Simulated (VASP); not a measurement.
A run of VASP 6.6.1 is set up as follows.

INCAR

```
PREC     = Accurate       # precision mode
ENCUT    = 400            # plane-wave cutoff, eV
EDIFF    = 1E-6           # SCF threshold, eV
ISMEAR   = -1             # smearing method
SIGMA    = 0.03           # smearing width, eV
LREAL    = False          # projectors in reciprocal space
LASPH    = True           # aspherical terms in the spheres
NELM     = 120            # most SCF steps
ALGO     = Normal         # electronic algorithm
ISIF     = 2              # what is computed and relaxed
LWAVE    = False          # write WAVECAR
LCHARG   = False          # write CHGCAR
LDIPOL   = True         
IDIPOL   = 3            
DIPOL    = 0.5 0.5 0.462
GGA      = PE             # functional
NBANDS   = 12             # bands
GGA_COMPAT= False        
NELMDL   = -8
```

File KPOINTS:

```
regular mesh
0
Gamma
  15 15 1
```

File POSCAR:

```
Ti
1.0
    2.6613548777      0.0000000000      0.0000000000
   -1.3306774389      2.3048009326      0.0000000000
    0.0000000000      0.0000000000     23.8000000000
Ti
1
Direct
    0.0000000000      0.0000000000      0.4621848740
```

Potentials or basis: VASP PAW PBE potentials, release 64 (Ti_sv).

Run with:

```bash
$ cat potpaw_PBE.64/Ti_sv/POTCAR > POTCAR
$ mpirun -np 1 vasp_std > vasp.out
```

Question: Estimate the band gap on the k mesh.

Answer: Zero (bands 6 and 7 overlap by 0.56 eV).

Cost: the PBE single point behind this needed 65 s on one MPI rank of Intel Xeon (Emerald Rapids). The host was shared with other jobs, which can slow a run.
